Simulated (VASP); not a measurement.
Write the native input for VASP 6.6.1 that does the following.

```yaml
Task: single point
Functional: PBEsol
Dispersion: D3(BJ)
Potentials_or_basis: VASP PAW PBE potentials, release 64 (Ta_pv, N)
Cutoff: 600 eV
k_mesh: 18 × 18 × 14
Occupations: gaussian, width 0.1 eV
Spin: no spin polarisation
Dipole_correction: no
Further_INCAR_settings: ALGO = Normal; EDIFF = 1e-06; NBANDS = 15
```

The structure of TaN lies in POSCAR:

```
TaN
1.0
    2.9038654943      0.0000000000      0.0000000000
   -1.4519327471      2.5148212873      0.0000000000
    0.0000000000      0.0000000000      2.8537804749
Ta N
1 1
Direct
    0.0000000000      0.0000000000      0.0000000000
    0.3333333333      0.6666666667      0.5000000000
```

The input as run:

INCAR

```
SYSTEM = TaN
PREC = Accurate
ENCUT = 600
EDIFF = 1E-6
ISMEAR = 0
SIGMA = 0.1
LREAL = .False.
LASPH = .True.
NELM = 120
ALGO = Normal
ISIF = 2
LWAVE = .False.
LCHARG = .False.
GGA = PS
IVDW = 12
NBANDS = 15
GGA_COMPAT = .False.
```

KPOINTS

```
Automatic mesh
0
Gamma
  18 18 14
  0 0 0
```

Potentials or basis: VASP PAW PBE potentials, release 64 (Ta_pv, N).

Launch:

```sh
$ cat potpaw_PBE.64/Ta_pv/POTCAR potpaw_PBE.64/N/POTCAR > POTCAR
$ mpirun -np 1 vasp_std > vasp.out
```

It gave:

```
Pressure                   : 0.9 GPa
Band gap on the k mesh     : zero (bands 8 and 9 overlap by 0.35 eV)
Dispersion energy per atom : -0.475 eV
```

Caveat: the PAW data sets were made with another functional, which shifts forces and pressure a little; spin-orbit coupling is left out, which moves the levels of the heavy elements.

Wall time 49 s on 1 thread of Intel Xeon 8481C (shared host), peak memory 0.24 GiB.
